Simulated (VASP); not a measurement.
# Al3Ge2As3 (an interface model) in VASP: notebook, part 2 of 2

VASP 6.6.1. Earlier steps stand in the parts before.

## Step 3: Single point, PBEsol

The input, INCAR:

```
SYSTEM = Al3Ge2As3
  PREC = Accurate
  ENCUT = 520
  EDIFF = 1E-6
  ISMEAR = -1
  SIGMA = 0.05
  LREAL = .False.
  LASPH = .True.
  NELM = 100
  ALGO = Normal
  ISIF = 2
  LWAVE = .False.
  LCHARG = .False.
  GGA = PS
  NBANDS = 36
```

The input, KPOINTS:

```
Automatic mesh
0
Gamma
  4 3 2
  0 0 0
```

The input, POSCAR:

```
Al3Ge2As3
1.0
    2.8370490000     -2.8370490000      0.0000000000
    0.0000000000      0.0000000000      5.6740990000
   -5.6747520000     -5.6747520000      0.0000000000
Ge As Al
2 3 3
Direct
    0.9965650000      0.9988350000      0.9996840000
    0.4974110000      0.7488430000      0.0055160000
    0.9937850000      0.2496290000      0.7491170000
    0.9950960000      0.2462710000      0.2546400000
    0.4963890000      0.7543080000      0.4986610000
    0.9914050000      0.9979150000      0.4969470000
    0.4953560000      0.4951530000      0.7493270000
    0.5003830000      0.5016200000      0.2512740000
```

Potentials or basis: VASP PAW PBE potentials, release 64 (Ge_d, As, Al).

Run with:

```sh
cat potpaw_PBE.64/Ge_d/POTCAR potpaw_PBE.64/As/POTCAR potpaw_PBE.64/Al/POTCAR > POTCAR
mpirun -np 1 vasp_std > vasp.out
```

OUTCAR:

```text
SYSTEM = Al3Ge2As3
   PREC = Accurate
   ENCUT = 520
   EDIFF = 1E-6
   ISMEAR = -1
   LREAL = .False.
   LASPH = .True.
   NELM = 100
   ISIF = 2
   GGA = PS

 ion  position               nearest neighbor table
   1  0.997  0.999  1.000-   2 2.45   2 2.46   3 2.46   4 2.48
   2  0.497  0.749  0.006-   8 2.42   1 2.45   1 2.46   7 2.51
   3  0.994  0.250  0.749-   7 2.44   7 2.45   1 2.46   6 2.48
   4  0.995  0.246  0.255-   6 2.40   8 2.46   1 2.48   8 2.49
   5  0.496  0.754  0.499-   6 2.42   8 2.45   6 2.45   7 2.49
   6  0.991  0.998  0.497-   4 2.40   5 2.42   5 2.45   3 2.48
   7  0.495  0.495  0.749-   3 2.44   3 2.45   5 2.49   2 2.51
   8  0.500  0.502  0.251-   2 2.42   5 2.45   4 2.46   4 2.49

  LATTYP: Found a simple orthorhombic cell.
 ALAT       =     4.0121931729
 B/A-ratio  =     1.4142138116
 C/A-ratio  =     2.0002305212

  Lattice vectors:

 A1 = (   2.8370490000,  -2.8370490000,   0.0000000000)
 A2 = (   0.0000000000,   0.0000000000,   5.6740990000)
 A3 = (  -5.6747520000,  -5.6747520000,   0.0000000000)

Analysis of symmetry for initial positions (statically):
=====================================================================
 Subroutine PRICEL returns:
 Original cell was already a primitive cell.

 Routine SETGRP: Setting up the symmetry group for a
 simple orthorhombic supercell.

 Subroutine GETGRP returns: Found  1 space group operations
 (whereof  1 operations were pure point group operations)
 out of a pool of  8 trial point group operations.

The static configuration has the point symmetry C_1 .

Analysis of symmetry for dynamics (positions and initial velocities):
=====================================================================
 Subroutine PRICEL returns:
 Original cell was already a primitive cell.

 Routine SETGRP: Setting up the symmetry group for a
 simple orthorhombic supercell.

 Subroutine GETGRP returns: Found  1 space group operations
 (whereof  1 operations were pure point group operations)
 out of a pool of  8 trial point group operations.

The dynamic configuration has the point symmetry C_1 .

 Subroutine INISYM returns: Found  1 space group operations
 (whereof  1 operations are pure point group operations),
 and found     1 'primitive' translations

----------------------------------------------------------------------------------------

                                     Primitive cell

  volume of cell :     182.7009

  direct lattice vectors                    reciprocal lattice vectors
     2.837049000 -2.837049000  0.000000000     0.176239466 -0.176239466  0.000000000
     0.000000000  0.000000000  5.674099000     0.000000000  0.000000000  0.176239435
    -5.674752000 -5.674752000  0.000000000    -0.088109577 -0.088109577  0.000000000

  length of vectors
     4.012193173  5.674099000  8.025311242     0.249240243  0.176239435  0.124605759

  position of ions in fractional coordinates (direct lattice)
     0.996565000  0.998835000  0.999684000
     0.497411000  0.748843000  0.005516000
     0.993785000  0.249629000  0.749117000
     0.995096000  0.246271000  0.254640000
[... 49 lines left out ...]
  0.250000 -0.333333  0.000000      2.000000
  0.500000  0.333333  0.000000      2.000000
  0.000000  0.000000  0.500000      1.000000
  0.250000  0.000000  0.500000      2.000000
  0.500000  0.000000  0.500000      1.000000
  0.000000  0.333333  0.500000      2.000000
  0.250000  0.333333  0.500000      2.000000
  0.250000 -0.333333  0.500000      2.000000
  0.500000  0.333333  0.500000      2.000000
   k-points           NKPTS =     14   k-points in BZ     NKDIM =     14   number of bands    NBANDS=     36
   number of dos      NEDOS =    301   number of ions     NIONS =      8
   total plane-waves  NPLWV =  75600
   dimension x,y,z NGX =    30 NGY =   42 NGZ =   60
   dimension x,y,z NGXF=    60 NGYF=   84 NGZF=  120
   ions per type =               2   3   3
   NGX,Y,Z   is equivalent  to a cutoff of  12.43, 12.31, 12.43 a.u.
   NGXF,Y,Z  is equivalent  to a cutoff of  24.86, 24.61, 24.86 a.u.
 SYSTEM =  Al3Ge2As3
   PREC   = accura    normal or accurate (medium, high low for compatibility)
   ISTART =      0    job   : 0-new  1-cont  2-samecut
   ICHARG =      2    charge: 1-file 2-atom 10-const
   ISPIN  =      1    spin polarized calculation?
   LNONCOLLINEAR =      F non collinear calculations
   LSORBIT =      F    spin-orbit coupling
   LASPH  =      T    aspherical Exc in radial PAW
   ENCUT  =  520.0 eV  38.22 Ry    6.18 a.u.   7.46 10.55 14.92*2*pi/ulx,y,z
   NELM   =    100;   NELMIN=  2; NELMDL= -5     # of ELM steps
   EDIFF  = 0.1E-05   stopping-criterion for ELM
   LREAL  =      F    real-space projection
   EDIFFG = 0.1E-04   stopping-criterion for IOM
   NSW    =      0    number of steps for IOM
   IBRION =     -1    ionic relax: 0-MD 1-quasi-New 2-CG
   NFREE  =      0    steps in history (QN), initial steepest desc. (CG)
   ISIF   =      2    stress and relaxation
   ISYM   =      2    0-nonsym 1-usesym 2-fastsym
   POTIM  = 0.5000    time-step for ionic-motion
   TEBEG  =    0.0;   TEEND  =   0.0 temperature during run
   PSTRESS=    0.0 pullay stress
   NELECT =      52.0000    total number of electrons
   NUPDOWN=      -1.0000    fix difference up-down
   EMIN   =  10.00;   EMAX   =-10.00  energy-range for DOS
   EFERMI =   0.00;   METHOD = LEGACY
   ISMEAR =    -1;   SIGMA  =   0.05  broadening in eV -4-tet -1-fermi 0-gaus
   EFERMI_NEDOS =   21; number of points for ismear=-14 and -15
   IALGO  =     38    algorithm
   IMIX   =      4    mixing-type and parameters
     AMIX     =   0.40;   BMIX     =  1.00
     AMIX_MAG =   1.60;   BMIX_MAG =  1.00
  volume/ion in A,a.u.               =      22.84       154.12
  Fermi-wavevector in a.u.,A,eV,Ry     =   1.076868  2.034985 15.777919  1.159644
  Thomas-Fermi vector in A             =   2.212764
   LORBIT       =      0    0 simple, 1 ext, 2 COOP (PROOUT), +10 PAW based schemes
   GGA     = PS    functional components
   LHFCALC =     F    Hartree Fock is set to
   AEXX    =    0.0000 exact exchange contribution
   IVDW    =     0    specifies the selected vdW correction
   LEPSILON=     F    determine dielectric tensor
   LRPA    =     F    only Hartree local field effects (RPA)
 non-spin polarized calculation
  energy-cutoff  :      520.00
  volume of cell :      182.70
 maximum number of plane-waves:      4966
 NGX is ok and might be reduce to    30
   NGX = 15   NGY = 21   NGZ = 29

 number of electron      51.9999972 magnetization

 Free energy of the ion-electron system (eV)
  ---------------------------------------------------
  ext. energy  EPLUGINS =         0.00000000
  ---------------------------------------------------
  free energy    TOTEN  =       -39.17948937 eV

  energy without entropy =      -39.17911623  energy(sigma->0) =      -39.17930280

 E-fermi :   4.5873     XC(G=0):  -9.3960

 val. band max:        4.3356728766   @ k =   0.0000   0.0000   0.0000
 cond. band min:       4.8356151992   @ k =   0.0000   0.0000   0.0000
 fundamental gap:      0.4999423226
 Fermi energy:         4.5872596466

 k-point     1 :       0.0000    0.0000    0.0000
  band No.  band energies     occupation
      1     -20.3105      2.00000
      2     -20.3044      2.00000
      3     -20.2724      2.00000
      4     -20.2418      2.00000
      5     -20.2385      2.00000
      6     -19.3924      2.00000
[... 535 lines left out ...]
     35       9.5215      0.00000
     36       9.7609      0.00000

------------------------ aborting loop because EDIFF is reached ----------------------------------------

  FORCE on cell =-STRESS in cart. coord.  units (eV):
  Direction    XX          YY          ZZ          XY          YZ          ZX
  --------------------------------------------------------------------------------------
  -------------------------------------------------------------------------------------
  Total        1.5860312      1.5794082      0.0792731      0.2266925      0.4594989      0.4505201
  in kB       13.9085444     13.8504645      0.6951774      1.9879575      4.0295301      3.9507918
  external PRESSURE =       9.4847288 kB  Pullay stress =       0.0000000 kB

 VOLUME and BASIS-vectors are now :
 -----------------------------------------------------------------------------
  energy-cutoff  :      520.00
  volume of cell :      182.70
      direct lattice vectors                 reciprocal lattice vectors
     2.837049000 -2.837049000  0.000000000     0.176239466 -0.176239466  0.000000000
     0.000000000  0.000000000  5.674099000     0.000000000  0.000000000  0.176239435
    -5.674752000 -5.674752000  0.000000000    -0.088109577 -0.088109577  0.000000000

 POSITION                                       TOTAL-FORCE (eV/Angst)
 -----------------------------------------------------------------------------------
     -2.84566     -8.50026      5.66749        -0.094720     -0.115471     -0.408058
      1.37988     -1.44248      4.24901         0.408698      0.459028      0.100097
     -1.43164     -7.07047      1.41642         0.104725      0.008125     -0.109442
      1.37812     -4.26815      1.39737         0.447498      0.217035      0.475416
     -1.42150     -4.23806      4.28002        -0.295181     -0.055006     -0.485900
     -0.00739     -5.63272      5.66227        -0.159516     -0.408539     -0.317564
     -2.84690     -5.65759      2.80955        -0.156378     -0.086521      0.746816
     -0.00631     -2.84553      2.84624        -0.255126     -0.018651     -0.001365
 -----------------------------------------------------------------------------------
    total drift:                               -0.000790      0.003681     -0.001379

  FREE ENERGIE OF THE ION-ELECTRON SYSTEM (eV)
  ---------------------------------------------------
  free  energy   TOTEN  =       -39.1794893733 eV

  energy  without entropy=      -39.1791162272  energy(sigma->0) =      -39.17930280
```

Run time: 2.9 min. Hardware: 1 thread of AMD EPYC 7R13, shared host; peak memory 0.27 GiB.

Results:

* Free energy: -39.1795 eV
* Pressure: 0.9 GPa
* Largest force: 0.768 eV/Å
* Band gap on the k mesh: 0.50 eV, direct

Forces on the atoms (eV/Å):
```
Ge  -0.095 -0.115 -0.408
Ge   0.409  0.459  0.100
As   0.105  0.008 -0.109
As   0.447  0.217  0.475
As  -0.295 -0.055 -0.486
Al  -0.160 -0.409 -0.318
Al  -0.156 -0.087  0.747
Al  -0.255 -0.019 -0.001
```

Levels at points of the mesh, in eV from the valence-band top:
| k point | band 23 | band 24 | band 25 | band 26 | band 27 | band 28 | band 29 | band 30 |
| --- | --- | --- | --- | --- | --- | --- | --- | --- |
| (0.00, 0.00, 0.00) | -1.36 | -0.39 | -0.25 | 0.00 | 0.50 | 1.09 | 1.86 | 2.53 |
| (0.50, 0.00, 0.00) | -2.51 | -2.34 | -1.93 | -0.51 | 0.67 | 0.83 | 0.87 | 1.83 |
| (0.00, 0.00, 0.50) | -1.79 | -1.48 | -0.81 | -0.29 | 1.51 | 1.56 | 2.39 | 2.85 |
| (0.50, 0.00, 0.50) | -2.94 | -2.87 | -2.25 | -1.65 | 1.59 | 1.89 | 2.26 | 2.40 |

Caveat: the PAW data sets were made with another functional, which shifts forces and pressure a little.

## Step 4: Single point, PBEsol+D3(BJ)

INCAR, as its differences from that of step 3:

```diff
@@ -3,3 +3,3 @@
   ENCUT = 520
-  EDIFF = 1E-6
+  EDIFF = 1E-7
   ISMEAR = -1
@@ -14,2 +14,3 @@
   GGA = PS
+  IVDW = 12
   NBANDS = 36
```

The input, KPOINTS:

```
regular mesh
0
Gamma
  4 3 2
  0 0 0
```

POSCAR is that of step 3.

Run with:

```sh
cat potpaw_PBE.64/Ge_d/POTCAR potpaw_PBE.64/As/POTCAR potpaw_PBE.64/Al/POTCAR > POTCAR
mpirun -np 1 vasp_std > vasp.out
```

It took 2.9 min on 1 thread of AMD EPYC 7R13, shared host; peak memory 0.27 GiB.

The run converged. Its results:

```yaml
Free_energy: -41.4324 eV
Pressure: -1.0 GPa
Largest_force: 0.767 eV/Å
Band_gap_on_the_k_mesh: 0.50 eV, direct
Dispersion_energy_per_atom: -0.282 eV
```

Forces on the atoms (eV/Å):
```
Ge  -0.095 -0.115 -0.408
Ge   0.409  0.459  0.098
As   0.106  0.009 -0.108
As   0.446  0.216  0.477
As  -0.295 -0.055 -0.487
Al  -0.160 -0.409 -0.317
Al  -0.155 -0.085  0.747
Al  -0.256 -0.020 -0.001
```

Stress tensor (GPa, compression positive):
```
-0.54  0.20  0.39
 0.20 -0.54  0.40
 0.39  0.40 -1.86
```

Levels at points of the mesh, in eV from the valence-band top:
| k point | band 22 | band 23 | band 24 | band 25 | band 26 | band 27 | band 28 | band 29 | band 30 | band 31 |
| --- | --- | --- | --- | --- | --- | --- | --- | --- | --- | --- |
| (0.00, 0.00, 0.00) | -1.56 | -1.36 | -0.39 | -0.25 | 0.00 | 0.50 | 1.09 | 1.86 | 2.53 | 2.71 |
| (0.50, 0.00, 0.00) | -3.01 | -2.51 | -2.34 | -1.93 | -0.51 | 0.67 | 0.83 | 0.87 | 1.83 | 2.27 |
| (0.00, 0.00, 0.50) | -2.36 | -1.79 | -1.48 | -0.81 | -0.29 | 1.51 | 1.56 | 2.39 | 2.85 | 3.28 |
| (0.50, 0.00, 0.50) | -3.03 | -2.94 | -2.87 | -2.25 | -1.65 | 1.59 | 1.89 | 2.26 | 2.40 | 2.47 |

Caveat: three body term missing; the PAW data sets were made with another functional, which shifts forces and pressure a little.

## Step 5: Overview

| level | k mesh | gap on the mesh (eV) | pressure (GPa) | largest force (eV/Å) |
| --- | --- | --- | --- | --- |
| PBEsol | 2 × 2 × 1 | 0.35 | 3.0 | 0.71 |
| PBEsol | 4 × 3 × 2 | 0.50 | 0.9 | 0.77 |
| PBEsol+D3(BJ) | 4 × 3 × 2 | 0.50 | -1.0 | 0.77 |

Alike in all rows: task single point; potentials or basis VASP PAW PBE potentials, release 64 (Ge_d, As, Al); no spin polarisation; cell as given; cutoff (eV) 520; smearing fermi-dirac 0.05 eV.

Caveats: some runs use coarse meshes; the PAW data sets were made with another functional, which shifts forces and pressure a little; three body term missing (some runs).

Absolute energies hang on the potentials; compare differences alone.
